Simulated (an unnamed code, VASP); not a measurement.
**LiH: VASP beside the unnamed code**

INCAR

```
SYSTEM = LiH
ALGO     = Normal         ! electronic algorithm
EDIFF    = 1E-7           ! SCF threshold, eV
EDIFFG   = -0.04          ! ionic threshold
ENCUT    = 750            ! plane-wave cutoff, eV
GGA      = PE             ! functional
GGA_COMPAT= .FALSE.      
IBRION   = 2              ! ionic algorithm
ISIF     = 3              ! what is computed and relaxed
ISMEAR   = 0              ! smearing method
LASPH    = .TRUE.         ! aspherical terms in the spheres
LCHARG   = .FALSE.        ! write CHGCAR
LREAL    = .FALSE.        ! projectors in reciprocal space
LWAVE    = .FALSE.        ! write WAVECAR
NELM     = 120            ! most SCF steps
NELMIN   = 4            
NSW      = 90             ! ionic steps
PREC     = Accurate       ! precision mode
SIGMA    = 0.1            ! smearing width, eV
```

Contents of KPOINTS:

```
k-points
0
G
  6 6 2
  0 0 0
```

POSCAR

```
LiH
1.0
    3.2430000000      0.0000000000      0.0000000000
   -1.6215000000      2.8085203800      0.0000000000
    0.0000000000      0.0000000000     13.3578329100
Li H
5 5
Direct
    0.0000000000      0.0000000000      0.8000000000
    0.0000000000      0.0000000000      0.0000000000
    0.0000000000      0.0000000000      0.2000000000
    0.3333333300      0.6666666700      0.4000000000
    0.6666666700      0.3333333300      0.6000000000
    0.3333333300      0.6666666700      0.7000000000
    0.6666666700      0.3333333300      0.9000000000
    0.3333333300      0.6666666700      0.1000000000
    0.6666666700      0.3333333300      0.3000000000
    0.0000000000      0.0000000000      0.5000000000
```

Input for the unnamed code:

```yaml
crystal:
  lattice:
    - [3.243, 0.0, 0.0]
    - [-1.6215, 2.80852038, 0.0]
    - [0.0, 0.0, 13.35783291]
  atoms:
    - { symbol: Li, position: [0.0, 0.0, 0.8] }
    - { symbol: Li, position: [0.0, 0.0, 0.0] }
    - { symbol: Li, position: [0.0, 0.0, 0.2] }
    - { symbol: Li, position: [0.33333333, 0.66666667, 0.4] }
    - { symbol: Li, position: [0.66666667, 0.33333333, 0.6] }
    - { symbol: H, position: [0.33333333, 0.66666667, 0.7] }
    - { symbol: H, position: [0.66666667, 0.33333333, 0.9] }
    - { symbol: H, position: [0.33333333, 0.66666667, 0.1] }
    - { symbol: H, position: [0.66666667, 0.33333333, 0.3] }
    - { symbol: H, position: [0.0, 0.0, 0.5] }
basis:
  ecutwfc: 420
kpoints:
  mp_grid: { grid: [6, 6, 2] }
hamiltonian:
  xc: pbe
scf:
  occupations: { method: gaussian, width: 0.1 }
  lower_state_search: "off"
output:
  forces: true
  stress: true
  eigenvalues: true
relax:
  adjacent_minimum: "off"
  f_tol: 0.04
  max_steps: 70
  cell: { stress_tol: 0.4 }
```

Alike in both runs: task relaxation of cell and atoms; functional PBE; k mesh 6 × 6 × 2; occupations gaussian, width 0.1 eV; no spin polarisation.

|  | VASP | unnamed code |
| --- | --- | --- |
| version | VASP 6.6.1 | unnamed code |
| potentials or method | VASP PAW PBE potentials, release 64 (Li_sv, H), cutoff 750 eV | scalar-relativistic, plane waves, PAW |
| valence electrons in the cell | 20 | 20 |

The unnamed code gave:

* gap on the k mesh at the Fermi level, each at its own relaxed structure (eV): 3.44
* relaxed volume (Å³/atom): 8.14
* relaxed cell length with the largest relative difference (Å): 11.854

Estimate VASP's values.

gap on the k mesh at the Fermi level, each at its own relaxed structure (eV): 3.45; relaxed volume (Å³/atom): 8.12; relaxed cell length with the largest relative difference (Å): 11.831.

Noted on VASP's run: the volume moved by over 15 %.

Run times:

- unnamed code: 12 s of wall time on 1 thread of an Arm Neoverse V1, started by `dft run input.yaml --threads 1 --pin off --max-ram 2048MiB --backend cpu --events-out ev --progress --plain --runs-dir out`.

Each time is that of a single run on a host shared with other jobs, which can slow it. The unnamed code's time covers its whole relaxation, of 6 steps. The unnamed code was a development build.
